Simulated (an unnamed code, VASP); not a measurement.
InP: VASP beside the unnamed code

Contents of INCAR:

```
PREC = Accurate
ENCUT = 400
EDIFF = 1E-6
ISMEAR = 0
SIGMA = 0.05
LREAL = False
LASPH = True
NELM = 120
ALGO = Normal
ISIF = 2
LWAVE = False
LCHARG = False
LDIPOL = True
IDIPOL = 3
DIPOL = 0.5 0.5 0.364
GGA = PE
IVDW = 12
NBANDS = 26
GGA_COMPAT = False
NELMDL = -8
```

Contents of KPOINTS:

```
Automatic mesh
0
Gamma
  9 9 1
```

The input POSCAR:

```
InP
1.0
    4.2027845881      0.0000000000      0.0000000000
   -2.1013922941      3.6397182199      0.0000000000
    0.0000000000      0.0000000000     18.5084778349
In P
2 2
Direct
    0.3333333333      0.6666666667      0.2703754983
    0.3333333333      0.6666666667      0.4845605303
    0.6666666667      0.3333333333      0.2431318253
    0.6666666667      0.3333333333      0.4573168573
```

Input for the unnamed code:

```yaml
crystal:
  lattice:
    - [4.2027845881, 0.0, 0.0]
    - [-2.1013922941, 3.6397182199, 0.0]
    - [0.0, 0.0, 18.5084778349]
  atoms:
    - { symbol: In, position: [0.3333333333, 0.6666666667, 0.2703754983] }
    - { symbol: P, position: [0.6666666667, 0.3333333333, 0.2431318253] }
    - { symbol: In, position: [0.3333333333, 0.6666666667, 0.4845605303] }
    - { symbol: P, position: [0.6666666667, 0.3333333333, 0.4573168573] }
basis:
  ecutwfc: 420
kpoints:
  mp_grid: { grid: [9, 9, 1] }
hamiltonian:
  xc: pbe
  pseudopotentials: { kind: paw, paw: { folder: soft_1 } }
  dispersion: d3bj
scf:
  occupations: { method: gaussian, width: 0.05 }
output:
  forces: true
  eigenvalues: true
efield:
  axis: 3
  dipole_correction: true
  ramp_width: 0.04
```

Alike in both runs: task single point; functional PBE; dispersion D3(BJ); k mesh 9 × 9 × 1; occupations gaussian, width 0.05 eV; no spin polarisation.

|  | VASP | unnamed code |
| --- | --- | --- |
| version | VASP 6.6.1 | unnamed code |
| potentials or method | VASP PAW PBE potentials, release 64 (In_d, P), cutoff 400 eV | scalar-relativistic, plane waves, PAW |
| valence electrons in the cell | 36 | 36 |

VASP gave:

| Property | Result |
| --- | --- |
| gap on the k mesh at the Fermi level (eV) | 0.09 |
| least direct gap on the mesh (eV) | 0.51 |
| rms of the force components (eV/Å) | 0.076 |

Question: What did the unnamed code give for the same quantities?

Answer: gap on the k mesh at the Fermi level (eV): 0.08; least direct gap on the mesh (eV): 0.51; rms of the force components (eV/Å): 0.076.

Time and hardware:

|  | VASP | unnamed code |
| --- | --- | --- |
| wall time | not given | 4.1 s |
| run on | 1 core | 1 thread |
| processor | Intel Xeon Platinum 8488C (Sapphire Rapids) | Intel Xeon 6975P-C (Granite Rapids) |
| launch command | `mpirun -np 1 vasp_std > vasp.out` | `dft run input.yaml --threads 1 --pin off --max-ram 3072MiB --backend cpu --events-out ev --progress --plain --runs-dir out` |

Each run was timed once on a shared host, so it is rough. A time includes anything else that the run computed. The unnamed code was a development build. These times show the scale of the cost.
